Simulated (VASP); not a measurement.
# P (P6/mmm) in VASP: a series of runs

The runs below take P through single point, with PBEsol.

Program: VASP 6.6.1. These are calculated values, not measurements. Logs are shortened: lines on timing, memory, paths and dates and some standing lists are left out, and cuts for length are marked.

## (1) The cell of the first run

The structure is hexagonal, space group P6/mmm (No. 191). Conventional cell: a = 4.468 Å, b = 4.468 Å, c = 2.437 Å, α = 90.00°, β = 90.00°, γ = 120.00°. Within 3.2 Å of P (site symmetry 6/mmm) lie 14 P at 2.44 to 2.85 Å. P (site symmetry -6m2) has 11 P at 2.44 to 2.85 Å within 3.2 Å.

This isn't the form of P at room conditions, which is orthorhombic.

## (2) Single point, PBEsol

INCAR reads:

```
  ALGO = Normal
  EDIFF = 1E-6
  ENCUT = 520
  GGA = PS
  ISIF = 2
  ISMEAR = 0
  LASPH = True
  LCHARG = False
  LREAL = False
  LWAVE = False
  NBANDS = 14
  NELM = 60
  PREC = Accurate
  SIGMA = 0.1
```

KPOINTS reads:

```
k-points
0
Gamma
  6 6 6
```

POSCAR reads:

```
P
1.0
    4.4676086225      0.0000000000      0.0000000000
   -2.2338043112      3.8690625612      0.0000000000
    0.0000000000      0.0000000000      2.4368351769
P
3
Direct
    0.0000000000      0.0000000000      0.0000000000
    0.3333333333      0.6666666667      0.5000000000
    0.6666666667      0.3333333333      0.5000000000
```

Potentials or basis: VASP PAW PBE potentials, release 64 (P).

Started as:

```console
$ cat potpaw_PBE.64/P/POTCAR > POTCAR
$ mpirun -np 1 vasp_std > vasp.out
```

OUTCAR:

```text
EDIFF = 1E-6
   ENCUT = 520
   GGA = PS
   ISIF = 2
   ISMEAR = 0
   LASPH = True
   LREAL = False
   NELM = 60
   PREC = Accurate

 ion  position               nearest neighbor table
   1  0.000  0.000  0.000-   2 2.85   3 2.85   2 2.85   3 2.85   2 2.85   2 2.85   3 2.85   3 2.85
                             3 2.85   3 2.85   2 2.85   2 2.85
   2  0.333  0.667  0.500-   3 2.58   3 2.58   3 2.58   1 2.85   1 2.85   1 2.85   1 2.85   1 2.85
                             1 2.85
   3  0.667  0.333  0.500-   2 2.58   2 2.58   2 2.58   1 2.85   1 2.85   1 2.85   1 2.85   1 2.85
                             1 2.85

  LATTYP: Found a hexagonal cell.
 ALAT       =     4.4676086225
 C/A-ratio  =     0.5454450877

  Lattice vectors:

 A1 = (   4.4676086225,   0.0000000000,   0.0000000000)
 A2 = (  -2.2338043112,   3.8690625612,   0.0000000000)
 A3 = (   0.0000000000,   0.0000000000,   2.4368351769)

Analysis of symmetry for initial positions (statically):
=====================================================================
 Subroutine PRICEL returns:
 Original cell was already a primitive cell.

 Routine SETGRP: Setting up the symmetry group for a
 hexagonal supercell.

 Subroutine GETGRP returns: Found 24 space group operations
 (whereof 24 operations were pure point group operations)
 out of a pool of 24 trial point group operations.

The static configuration has the point symmetry D_6h.

Analysis of symmetry for dynamics (positions and initial velocities):
=====================================================================
 Subroutine PRICEL returns:
 Original cell was already a primitive cell.

 Routine SETGRP: Setting up the symmetry group for a
 hexagonal supercell.

 Subroutine GETGRP returns: Found 24 space group operations
 (whereof 24 operations were pure point group operations)
 out of a pool of 24 trial point group operations.

The dynamic configuration has the point symmetry D_6h.

 Subroutine INISYM returns: Found 24 space group operations
 (whereof 24 operations are pure point group operations),
 and found     1 'primitive' translations

----------------------------------------------------------------------------------------

                                     Primitive cell

  volume of cell :      42.1218

  direct lattice vectors                    reciprocal lattice vectors
     4.467608623  0.000000000  0.000000000     0.223833394  0.129230270  0.000000000
    -2.233804311  3.869062561  0.000000000     0.000000000  0.258460540  0.000000000
     0.000000000  0.000000000  2.436835177     0.000000000  0.000000000  0.410368337

  length of vectors
     4.467608623  4.467608622  2.436835177     0.258460540  0.258460540  0.410368337

  position of ions in fractional coordinates (direct lattice)
     0.000000000  0.000000000  0.000000000
     0.333333333  0.666666667  0.500000000
     0.666666667  0.333333333  0.500000000

  ion indices of the primitive-cell ions
   primitive index   ion index
                 1           1
                 2           2
                 3           3

----------------------------------------------------------------------------------------

 KPOINTS: k-points

Automatic generation of k-mesh.
 Grid dimensions read from file:
 generate k-points for:    6    6    6

 Generating k-lattice:

  Cartesian coordinates                     Fractional coordinates (reciprocal lattice)
     0.037305566  0.021538378  0.000000000     0.166666667  0.000000000  0.000000000
     0.000000000  0.043076757  0.000000000     0.000000000  0.166666667  0.000000000
     0.000000000  0.000000000  0.068394723     0.000000000  0.000000000  0.166666667

  Length of vectors
     0.043076757  0.043076757  0.068394723

  Shift w.r.t. Gamma in fractional coordinates (k-lattice)
     0.000000000  0.000000000  0.000000000

 Subroutine IBZKPT returns following result:
 ===========================================

 Found     28 irreducible k-points:

 Following reciprocal coordinates:
            Coordinates               Weight
  0.000000  0.000000  0.000000      1.000000
  0.166667 -0.000000  0.000000      6.000000
  0.333333 -0.000000  0.000000      6.000000
  0.500000 -0.000000  0.000000      3.000000
  0.166667  0.166667  0.000000      6.000000
  0.333333  0.166667  0.000000     12.000000
[... 16 lines left out ...]
  0.166667 -0.000000  0.500000      6.000000
  0.333333 -0.000000  0.500000      6.000000
 [... further k-points ...]
   k-points           NKPTS =     28   k-points in BZ     NKDIM =     28   number of bands    NBANDS=     14
   number of dos      NEDOS =    301   number of ions     NIONS =      3
   total plane-waves  NPLWV =  23328
   dimension x,y,z NGX =    36 NGY =   36 NGZ =   18
   dimension x,y,z NGXF=    72 NGYF=   72 NGZF=   36
   ions per type =               3
   NGX,Y,Z   is equivalent  to a cutoff of  13.40, 13.40, 12.28 a.u.
   NGXF,Y,Z  is equivalent  to a cutoff of  26.79, 26.79, 24.56 a.u.
 SYSTEM =  unknown system
   PREC   = accura    normal or accurate (medium, high low for compatibility)
   ISTART =      0    job   : 0-new  1-cont  2-samecut
   ICHARG =      2    charge: 1-file 2-atom 10-const
   ISPIN  =      1    spin polarized calculation?
   LNONCOLLINEAR =      F non collinear calculations
   LSORBIT =      F    spin-orbit coupling
   LASPH  =      T    aspherical Exc in radial PAW
   ENCUT  =  520.0 eV  38.22 Ry    6.18 a.u.   8.31  8.31  4.53*2*pi/ulx,y,z
   NELM   =     60;   NELMIN=  2; NELMDL= -5     # of ELM steps
   EDIFF  = 0.1E-05   stopping-criterion for ELM
   LREAL  =      F    real-space projection
   EDIFFG = 0.1E-04   stopping-criterion for IOM
   NSW    =      0    number of steps for IOM
   IBRION =     -1    ionic relax: 0-MD 1-quasi-New 2-CG
   NFREE  =      0    steps in history (QN), initial steepest desc. (CG)
   ISIF   =      2    stress and relaxation
   ISYM   =      2    0-nonsym 1-usesym 2-fastsym
   POTIM  = 0.5000    time-step for ionic-motion
   TEBEG  =    0.0;   TEEND  =   0.0 temperature during run
   PSTRESS=    0.0 pullay stress
   NELECT =      15.0000    total number of electrons
   NUPDOWN=      -1.0000    fix difference up-down
   EMIN   =  10.00;   EMAX   =-10.00  energy-range for DOS
   EFERMI =   0.00;   METHOD = LEGACY
   ISMEAR =     0;   SIGMA  =   0.10  broadening in eV -4-tet -1-fermi 0-gaus
   EFERMI_NEDOS =   21; number of points for ismear=-14 and -15
   IALGO  =     38    algorithm
   IMIX   =      4    mixing-type and parameters
     AMIX     =   0.40;   BMIX     =  1.00
     AMIX_MAG =   1.60;   BMIX_MAG =  1.00
  volume/ion in A,a.u.               =      14.04        94.75
  Fermi-wavevector in a.u.,A,eV,Ry     =   1.160387  2.192814 18.320222  1.346498
  Thomas-Fermi vector in A             =   2.296970
   LORBIT       =      0    0 simple, 1 ext, 2 COOP (PROOUT), +10 PAW based schemes
   GGA     = PS    functional components
   LHFCALC =     F    Hartree Fock is set to
   AEXX    =    0.0000 exact exchange contribution
   IVDW    =     0    specifies the selected vdW correction
   LEPSILON=     F    determine dielectric tensor
   LRPA    =     F    only Hartree local field effects (RPA)
 non-spin polarized calculation
 Gauss-broadening in eV      SIGMA  =   0.10
  energy-cutoff  :      520.00
  volume of cell :       42.12
 maximum number of plane-waves:      1155
 NGX is ok and might be reduce to    36

 number of electron      15.0000001 magnetization

 Free energy of the ion-electron system (eV)
  ---------------------------------------------------
  ext. energy  EPLUGINS =         0.00000000
  ---------------------------------------------------
  free energy    TOTEN  =       -15.62774057 eV

  energy without entropy =      -15.62036292  energy(sigma->0) =      -15.62405174

 E-fermi :  10.1827     XC(G=0): -11.6771

 val. band max:       10.1494775363   @ k =   0.1667  -0.0000   0.3333
 cond. band min:      10.1940083786   @ k =   0.3333  -0.0000   0.1667
 fundamental gap:      0.0445308422
 Fermi energy:        10.1826852692

 k-point     1 :       0.0000    0.0000    0.0000
  band No.  band energies     occupation
      1      -6.5143      2.00000
      2       0.6038      2.00000
      3       0.6169      2.00000
      4       4.0337      2.00000
      5       4.0337      2.00000
      6       4.2636      2.00000
      7       4.2636      2.00000
      8      15.0546      0.00000
      9      16.3377      0.00000
     10      16.3377      0.00000
     11      17.8471      0.00000
     12      19.4095      0.00000
     13      19.4855      0.00000
     14      21.0967      0.00000

 k-point     2 :       0.1667   -0.0000    0.0000
  band No.  band energies     occupation
      1      -6.2564      2.00000
      2      -0.5243      2.00000
      3       0.0570      2.00000
      4       2.8926      2.00000
      5       4.2447      2.00000
      6       5.8860      2.00000
      7       6.6466      2.00000
      8      14.5095      0.00000
      9      15.2620      0.00000
     10      15.5351      0.00000
     11      18.1517      0.00000
     12      19.0544      0.00000
     13      19.2392      0.00000
     14      21.2927      0.00000
[... 343 lines left out ...]
      1      -0.9683      2.00000
      2       0.2361      2.00000
      3       4.7196      2.00000
      4       5.5124      2.00000
      5       5.7466      2.00000
      6       6.0558      2.00000
      7       7.3087      2.00000
      8       8.9061      2.00000
      9       9.2160      2.00000
     10      10.2526      0.32281
     11      11.1362      0.00000
     12      11.8082      0.00000
     13      13.6910      0.00000
     14      14.2972      0.00000

 k-point    24 :       0.3333   -0.0000    0.5000
  band No.  band energies     occupation
      1      -0.2355      2.00000
      2       0.9375      2.00000
      3       2.7664      2.00000
      4       3.8380      2.00000
      5       5.0988      2.00000
      6       5.5482      2.00000
      7       6.7388      2.00000
      8       8.7025      2.00000
      9      10.7929      0.00000
     10      11.7714      0.00000
     11      13.0291      0.00000
     12      14.1877      0.00000
     13      15.6205      0.00000
     14      17.1193      0.00000

 [... further k-points ...]

------------------------ aborting loop because EDIFF is reached ----------------------------------------

  FORCE on cell =-STRESS in cart. coord.  units (eV):
  Direction    XX          YY          ZZ          XY          YZ          ZX
  --------------------------------------------------------------------------------------
  -------------------------------------------------------------------------------------
  Total        0.0358103      0.0358103      0.1169576      0.0000000     -0.0000000      0.0000000
  in kB        1.3621090      1.3621090      4.4486879      0.0000000     -0.0000000      0.0000000
  external PRESSURE =       2.3909686 kB  Pullay stress =       0.0000000 kB

 VOLUME and BASIS-vectors are now :
 -----------------------------------------------------------------------------
  energy-cutoff  :      520.00
  volume of cell :       42.12
      direct lattice vectors                 reciprocal lattice vectors
     4.467608623  0.000000000  0.000000000     0.223833394  0.129230270  0.000000000
    -2.233804311  3.869062561  0.000000000     0.000000000  0.258460540  0.000000000
     0.000000000  0.000000000  2.436835177     0.000000000  0.000000000  0.410368337

 POSITION                                       TOTAL-FORCE (eV/Angst)
 -----------------------------------------------------------------------------------
      0.00000      0.00000      0.00000         0.000000      0.000000      0.000000
     -0.00000      2.57938      1.21842         0.000000     -0.000000      0.000000
      2.23380      1.28969      1.21842        -0.000000      0.000000      0.000000
 -----------------------------------------------------------------------------------
    total drift:                               -0.000000     -0.000000     -0.000000

  FREE ENERGIE OF THE ION-ELECTRON SYSTEM (eV)
  ---------------------------------------------------
  free  energy   TOTEN  =       -15.6277405658 eV

  energy  without entropy=      -15.6203629241  energy(sigma->0) =      -15.62405174
```

Run time: 8.8 s. Hardware: 1 thread of Intel Xeon 8481C, shared host; peak memory 0.15 GiB.

What came out:

* Free energy: -15.6277 eV
* Pressure: 0.2 GPa
* Band gap on the k mesh: zero (an odd number of electrons rules out a gap without spin polarisation)

Caveat: the k points lie up to 0.43 Å⁻¹ apart, too coarse for converged energies and pressures of a metal; the PAW data sets were made with another functional, which shifts forces and pressure a little; an odd number of electrons without spin polarisation forces a metal; a magnetic or distorted state may lie lower.

## (3) Single point, PBEsol

This run uses another cell than the first one, of 13.79 Å³/atom.

INCAR reads:

```
PREC = Accurate
ENCUT = 520
EDIFF = 1E-7
ISMEAR = 0
SIGMA = 0.1
LREAL = F
LASPH = T
NELM = 100
ALGO = Normal
ISIF = 2
LWAVE = F
LCHARG = T
GGA = PS
LELF = T
LVHAR = T
NBANDS = 14
```

KPOINTS reads:

```
regular mesh
0
Gamma
  12 12 18
```

POSCAR reads:

```
P
1.0
    4.3823580597      0.0000000000      0.0000000000
   -2.1911790299      3.7952334082      0.0000000000
    0.0000000000      0.0000000000      2.4867410026
P
3
Direct
    0.0000000000      0.0000000000      0.0000000000
    0.3333333333      0.6666666667      0.5000000000
    0.6666666667      0.3333333333      0.5000000000
```

Potentials or basis: VASP PAW PBE potentials, release 64 (P).

Started as:

```console
$ cat potpaw_PBE.64/P/POTCAR > POTCAR
$ mpirun -np 1 vasp_std > vasp.out
```

Wall time 59 s (1 thread of Intel Xeon 8481C, shared host); peak memory 0.21 GiB.

It converged, with:

```
Free energy            : -15.6653 eV
Pressure               : 0.1 GPa
Band gap on the k mesh : zero (an odd number of electrons rules out a gap without spin polarisation)
```

Levels at points of the mesh, in eV from the Fermi level:
```tsv
k point	band 4	band 5	band 6	band 7	band 8	band 9	band 10	band 11	band 12	band 13
(0.00, 0.00, 0.00)	-6.14	-6.14	-5.87	-5.87	3.88	6.83	6.83	6.96	8.72	8.77
(0.50, 0.00, 0.00)	-8.35	-1.20	-0.94	0.56	0.93	2.68	5.78	5.82	6.66	8.01
(0.00, 0.00, 0.50)	-3.57	-3.55	-3.35	-2.70	-2.70	-0.76	-0.76	-0.15	-0.15	2.60
(0.50, 0.00, 0.50)	-7.64	-5.27	-4.63	-4.00	-1.90	2.27	2.89	4.24	4.64	6.55
```

Caveat: the PAW data sets were made with another functional, which shifts forces and pressure a little; an odd number of electrons without spin polarisation forces a metal; a magnetic or distorted state may lie lower.

The gap in the log of VASP goes by the Fermi energy; the results here count the filled bands.